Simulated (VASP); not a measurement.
# CaSe (Fm-3m) in VASP: single point with PBE

Aim: the single point of CaSe with PBE.

Everything below comes from runs of VASP 6.6.1. Logs are shortened: lines on timing, memory, paths and dates and some standing lists are left out, and cuts for length are marked.

### 1 The cell of the first run

The structure is cubic, space group Fm-3m (No. 225). The conventional cell has a = 5.958 Å, b = 5.958 Å, c = 5.958 Å, α = 90.00°, β = 90.00°, γ = 90.00°. Within 3.9 Å of Ca (site symmetry m-3m) lie 6 Se at 2.98 Å. Se (site symmetry m-3m) has 6 Ca at 2.98 Å within 3.9 Å.

### 2 Single point, PBE

Input file INCAR:

```
PREC = Accurate
ENCUT = 500
EDIFF = 1E-6
ISMEAR = 0
SIGMA = 0.02
LREAL = F
LASPH = T
NELM = 120
ALGO = Normal
ISIF = 2
LWAVE = F
LCHARG = F
GGA = PE
NBANDS = 15
GGA_COMPAT = F
```

Input file KPOINTS:

```
Automatic mesh
0
Gamma
  8 8 8
```

Input file POSCAR:

```
CaSe
1.0
    0.0000000000      2.9790009560      2.9790009560
    2.9790009560      0.0000000000      2.9790009560
    2.9790009560      2.9790009560      0.0000000000
Ca Se
1 1
Direct
    0.0000000000      0.0000000000      0.0000000000
    0.5000000000      0.5000000000      0.5000000000
```

Potentials or basis: VASP PAW PBE potentials, release 64 (Ca_sv, Se).

Run with:

```
> cat potpaw_PBE.64/Ca_sv/POTCAR potpaw_PBE.64/Se/POTCAR > POTCAR
> mpirun -np 1 vasp_std > vasp.out
```

OUTCAR:

```text
PREC = Accurate
   ENCUT = 500
   EDIFF = 1E-6
   ISMEAR = 0
   LREAL = F
   LASPH = T
   NELM = 120
   ISIF = 2
   GGA = PE

 ion  position               nearest neighbor table
   1  0.000  0.000  0.000-   2 2.98   2 2.98   2 2.98   2 2.98   2 2.98   2 2.98
   2  0.500  0.500  0.500-   1 2.98   1 2.98   1 2.98   1 2.98   1 2.98   1 2.98

  LATTYP: Found a face centered cubic cell.
 ALAT       =     5.9580019120

  Lattice vectors:

 A1 = (   0.0000000000,   2.9790009560,   2.9790009560)
 A2 = (   2.9790009560,   0.0000000000,   2.9790009560)
 A3 = (   2.9790009560,   2.9790009560,   0.0000000000)

Analysis of symmetry for initial positions (statically):
=====================================================================
 Subroutine PRICEL returns:
 Original cell was already a primitive cell.

 Routine SETGRP: Setting up the symmetry group for a
 face centered cubic supercell.

 Subroutine GETGRP returns: Found 48 space group operations
 (whereof 48 operations were pure point group operations)
 out of a pool of 48 trial point group operations.

The static configuration has the point symmetry O_h .

Analysis of symmetry for dynamics (positions and initial velocities):
=====================================================================
 Subroutine PRICEL returns:
 Original cell was already a primitive cell.

 Routine SETGRP: Setting up the symmetry group for a
 face centered cubic supercell.

 Subroutine GETGRP returns: Found 48 space group operations
 (whereof 48 operations were pure point group operations)
 out of a pool of 48 trial point group operations.

The dynamic configuration has the point symmetry O_h .

 Subroutine INISYM returns: Found 48 space group operations
 (whereof 48 operations are pure point group operations),
 and found     1 'primitive' translations

----------------------------------------------------------------------------------------

                                     Primitive cell

  volume of cell :      52.8740

  direct lattice vectors                    reciprocal lattice vectors
     0.000000000  2.979000956  2.979000956    -0.167841504  0.167841504  0.167841504
     2.979000956  0.000000000  2.979000956     0.167841504 -0.167841504  0.167841504
     2.979000956  2.979000956  0.000000000     0.167841504  0.167841504 -0.167841504

  length of vectors
     4.212943554  4.212943554  4.212943554     0.290710012  0.290710012  0.290710012

  position of ions in fractional coordinates (direct lattice)
     0.000000000  0.000000000  0.000000000
     0.500000000  0.500000000  0.500000000

  ion indices of the primitive-cell ions
   primitive index   ion index
                 1           1
                 2           2

----------------------------------------------------------------------------------------

 KPOINTS: Automatic mesh

Automatic generation of k-mesh.
 Grid dimensions read from file:
 generate k-points for:    8    8    8

 Generating k-lattice:

  Cartesian coordinates                     Fractional coordinates (reciprocal lattice)
    -0.020980188  0.020980188  0.020980188     0.125000000  0.000000000  0.000000000
     0.020980188 -0.020980188  0.020980188     0.000000000  0.125000000  0.000000000
     0.020980188  0.020980188 -0.020980188     0.000000000  0.000000000  0.125000000

  Length of vectors
     0.036338752  0.036338752  0.036338752

  Shift w.r.t. Gamma in fractional coordinates (k-lattice)
     0.000000000  0.000000000  0.000000000

 Subroutine IBZKPT returns following result:
 ===========================================

 Found     29 irreducible k-points:

 Following reciprocal coordinates:
            Coordinates               Weight
  0.000000  0.000000  0.000000      1.000000
  0.125000  0.000000  0.000000      8.000000
  0.250000  0.000000  0.000000      8.000000
  0.375000  0.000000  0.000000      8.000000
  0.500000  0.000000  0.000000      4.000000
  0.125000  0.125000  0.000000      6.000000
[... 16 lines left out ...]
  0.500000  0.250000  0.125000     48.000000
 -0.375000  0.250000  0.125000     24.000000
 [... further k-points ...]
   k-points           NKPTS =     29   k-points in BZ     NKDIM =     29   number of bands    NBANDS=     15
   number of dos      NEDOS =    301   number of ions     NIONS =      2
   total plane-waves  NPLWV =  32768
   dimension x,y,z NGX =    32 NGY =   32 NGZ =   32
   dimension x,y,z NGXF=    64 NGYF=   64 NGZF=   64
   ions per type =               1   1
   NGX,Y,Z   is equivalent  to a cutoff of  12.63, 12.63, 12.63 a.u.
   NGXF,Y,Z  is equivalent  to a cutoff of  25.25, 25.25, 25.25 a.u.
 SYSTEM =  unknown system
   PREC   = accura    normal or accurate (medium, high low for compatibility)
   ISTART =      0    job   : 0-new  1-cont  2-samecut
   ICHARG =      2    charge: 1-file 2-atom 10-const
   ISPIN  =      1    spin polarized calculation?
   LNONCOLLINEAR =      F non collinear calculations
   LSORBIT =      F    spin-orbit coupling
   LASPH  =      T    aspherical Exc in radial PAW
   ENCUT  =  500.0 eV  36.75 Ry    6.06 a.u.   7.68  7.68  7.68*2*pi/ulx,y,z
   NELM   =    120;   NELMIN=  2; NELMDL= -5     # of ELM steps
   EDIFF  = 0.1E-05   stopping-criterion for ELM
   LREAL  =      F    real-space projection
   EDIFFG = 0.1E-04   stopping-criterion for IOM
   NSW    =      0    number of steps for IOM
   IBRION =     -1    ionic relax: 0-MD 1-quasi-New 2-CG
   NFREE  =      0    steps in history (QN), initial steepest desc. (CG)
   ISIF   =      2    stress and relaxation
   ISYM   =      2    0-nonsym 1-usesym 2-fastsym
   POTIM  = 0.5000    time-step for ionic-motion
   TEBEG  =    0.0;   TEEND  =   0.0 temperature during run
   PSTRESS=    0.0 pullay stress
   NELECT =      16.0000    total number of electrons
   NUPDOWN=      -1.0000    fix difference up-down
   EMIN   =  10.00;   EMAX   =-10.00  energy-range for DOS
   EFERMI =   0.00;   METHOD = LEGACY
   ISMEAR =     0;   SIGMA  =   0.02  broadening in eV -4-tet -1-fermi 0-gaus
   EFERMI_NEDOS =   21; number of points for ismear=-14 and -15
   IALGO  =     38    algorithm
   IMIX   =      4    mixing-type and parameters
     AMIX     =   0.40;   BMIX     =  1.00
     AMIX_MAG =   1.60;   BMIX_MAG =  1.00
  volume/ion in A,a.u.               =      26.44       178.41
  Fermi-wavevector in a.u.,A,eV,Ry     =   1.099092  2.076983 16.435892  1.208004
  Thomas-Fermi vector in A             =   2.235481
   LORBIT       =      0    0 simple, 1 ext, 2 COOP (PROOUT), +10 PAW based schemes
   GGA     = PE    functional components
   LHFCALC =     F    Hartree Fock is set to
   AEXX    =    0.0000 exact exchange contribution
   IVDW    =     0    specifies the selected vdW correction
   LEPSILON=     F    determine dielectric tensor
   LRPA    =     F    only Hartree local field effects (RPA)
 non-spin polarized calculation
 Gauss-broadening in eV      SIGMA  =   0.02
  energy-cutoff  :      500.00
  volume of cell :       52.87
 maximum number of plane-waves:      1363
   NGX = 15   NGY = 15   NGZ = 15

 number of electron      15.9999996 magnetization

 Free energy of the ion-electron system (eV)
  ---------------------------------------------------
  ext. energy  EPLUGINS =         0.00000000
  ---------------------------------------------------
  free energy    TOTEN  =        -9.48566896 eV

  energy without entropy =       -9.48566896  energy(sigma->0) =       -9.48566896

 E-fermi :   2.4077     XC(G=0):  -9.0644

 val. band max:        2.2989757306   @ k =   0.0000   0.0000   0.0000
 cond. band min:       4.3728528665   @ k =   0.5000   0.5000   0.0000
 fundamental gap:      2.0738771360
 Fermi energy:         2.4076955658

 k-point     1 :       0.0000    0.0000    0.0000
  band No.  band energies     occupation
      1     -37.5167      2.00000
      2     -18.5066      2.00000
      3     -18.5066      2.00000
      4     -18.5066      2.00000
      5      -9.4259      2.00000
      6       2.2990      2.00000
      7       2.2990      2.00000
      8       2.2990      2.00000
      9       5.5256      0.00000
     10       6.0113      0.00000
     11       6.0113      0.00000
     12       6.0113      0.00000
     13       6.5591      0.00000
     14       6.5591      0.00000
     15      11.9825      0.00000

 k-point     2 :       0.1250    0.0000    0.0000
  band No.  band energies     occupation
      1     -37.5158      2.00000
      2     -18.5220      2.00000
      3     -18.5076      2.00000
      4     -18.5076      2.00000
      5      -9.3381      2.00000
      6       1.5476      2.00000
      7       2.0697      2.00000
      8       2.0697      2.00000
      9       5.8748      0.00000
     10       6.2168      0.00000
     11       6.2168      0.00000
     12       6.5313      0.00000
     13       6.9499      0.00000
     14       6.9499      0.00000
     15      12.1157      0.00000

 k-point     3 :       0.2500    0.0000    0.0000
  band No.  band energies     occupation
      1     -37.5137      2.00000
      2     -18.5587      2.00000
      3     -18.5102      2.00000
      4     -18.5102      2.00000
      5      -9.1157      2.00000
      6       0.3410      2.00000
      7       1.6265      2.00000
      8       1.6265      2.00000
      9       6.0056      0.00000
     10       6.7188      0.00000
     11       6.7188      0.00000
     12       7.9091      0.00000
     13       7.9091      0.00000
     14       7.9139      0.00000
     15      11.5917      0.00000

 k-point     4 :       0.3750    0.0000    0.0000
  band No.  band energies     occupation
      1     -37.5116      2.00000
      2     -18.5948      2.00000
      3     -18.5127      2.00000
      4     -18.5127      2.00000
      5      -8.8750      2.00000
      6      -0.5677      2.00000
      7       1.2743      2.00000
      8       1.2743      2.00000
      9       6.3739      0.00000
     10       7.3725      0.00000
     11       7.3725      0.00000
     12       8.1982      0.00000
     13       8.9748      0.00000
     14       8.9748      0.00000
     15      11.2200      0.00000
[... 307 lines left out ...]
 k-point    22 :       0.3750    0.2500    0.1250
  band No.  band energies     occupation
      1     -37.5121      2.00000
      2     -18.5642      2.00000
      3     -18.5270      2.00000
      4     -18.5147      2.00000
      5      -9.0013      2.00000
      6       0.0394      2.00000
      7       1.3711      2.00000
      8       1.4271      2.00000
      9       5.7265      0.00000
     10       6.9174      0.00000
     11       7.4244      0.00000
     12       7.4386      0.00000
     13       8.0531      0.00000
     14       9.7625      0.00000
     15      10.7912      0.00000

 k-point    23 :       0.5000    0.2500    0.1250
  band No.  band energies     occupation
      1     -37.5104      2.00000
      2     -18.5824      2.00000
      3     -18.5348      2.00000
      4     -18.5191      2.00000
      5      -8.8455      2.00000
      6      -0.3242      2.00000
      7       0.9071      2.00000
      8       1.1903      2.00000
      9       6.1790      0.00000
     10       7.4471      0.00000
     11       7.7510      0.00000
     12       7.9002      0.00000
     13       8.3625      0.00000
     14       9.9230      0.00000
     15      10.2353      0.00000

 k-point    24 :      -0.3750    0.2500    0.1250
  band No.  band energies     occupation
      1     -37.5097      2.00000
      2     -18.5904      2.00000
      3     -18.5365      2.00000
      4     -18.5220      2.00000
      5      -8.7788      2.00000
      6      -0.4610      2.00000
      7       0.7182      2.00000
      8       1.1026      2.00000
      9       6.7484      0.00000
     10       7.0284      0.00000
     11       7.9610      0.00000
     12       8.2195      0.00000
     13       8.5598      0.00000
     14       9.4439      0.00000
     15      10.7592      0.00000

 [... further k-points ...]

------------------------ aborting loop because EDIFF is reached ----------------------------------------

  FORCE on cell =-STRESS in cart. coord.  units (eV):
  Direction    XX          YY          ZZ          XY          YZ          ZX
  --------------------------------------------------------------------------------------
  -------------------------------------------------------------------------------------
  Total        0.0530198      0.0530198      0.0530198      0.0000000      0.0000000     -0.0000000
  in kB        1.6065955      1.6065955      1.6065955      0.0000000      0.0000000     -0.0000000
  external PRESSURE =       1.6065955 kB  Pullay stress =       0.0000000 kB

 VOLUME and BASIS-vectors are now :
 -----------------------------------------------------------------------------
  energy-cutoff  :      500.00
  volume of cell :       52.87
      direct lattice vectors                 reciprocal lattice vectors
     0.000000000  2.979000956  2.979000956    -0.167841504  0.167841504  0.167841504
     2.979000956  0.000000000  2.979000956     0.167841504 -0.167841504  0.167841504
     2.979000956  2.979000956  0.000000000     0.167841504  0.167841504 -0.167841504

 POSITION                                       TOTAL-FORCE (eV/Angst)
 -----------------------------------------------------------------------------------
      0.00000      0.00000      0.00000        -0.000000      0.000000     -0.000000
      2.97900      2.97900      2.97900         0.000000     -0.000000      0.000000
 -----------------------------------------------------------------------------------
    total drift:                                0.000000     -0.000000     -0.000000

  FREE ENERGIE OF THE ION-ELECTRON SYSTEM (eV)
  ---------------------------------------------------
  free  energy   TOTEN  =        -9.4856689565 eV

  energy  without entropy=       -9.4856689565  energy(sigma->0) =       -9.48566896
```

Wall time 29 s (1 thread of Intel Xeon Platinum 8259CL at 2.50GHz (Skylake/Cascade Lake), shared host); peak memory 0.18 GiB.

Results:

```
Free energy            : -9.4857 eV
Pressure               : 0.2 GPa
Band gap on the k mesh : 2.07 eV (least direct gap 2.99 eV)
```

A k mesh can miss the band edges.
